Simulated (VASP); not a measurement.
A run of VASP 6.6.1:

The input INCAR:

```
ALGO = Normal
EDIFF = 1E-6
ENCUT = 520
GGA = CA
ISIF = 2
ISMEAR = 0
LASPH = T
LCHARG = F
LREAL = F
LWAVE = F
NBANDS = 16
NELM = 80
PREC = Accurate
SIGMA = 0.01
```

The input KPOINTS:

```
k-points
0
Gamma
  4 4 4
```

File POSCAR:

```
InP
1.0
    0.0081000000      3.0755200000      2.9481400000
    2.9108200000      0.0869400000      2.8693000000
    2.9355600000      3.0214200000      0.0622000000
In P
1 1
Direct
    0.9929800000      0.0345700000      0.9994200000
    0.2136319207      0.2711746792      0.2858387294
```

Potentials or basis: VASP PAW LDA potentials, release 64 (In_d, P).

The run is started by

```sh
$ cat potpaw_LDA.64/In_d/POTCAR potpaw_LDA.64/P/POTCAR > POTCAR
$ mpirun -np 1 vasp_std > vasp.out
```

Hardware: 1 thread of Intel Xeon 8259CL, with other jobs on the host.

Estimate the wall time of this run.

It took 37 s on 1 thread of Intel Xeon 8259CL (shared host), peak memory 0.17 GiB. Counts: scf iterations 13, k points 36.
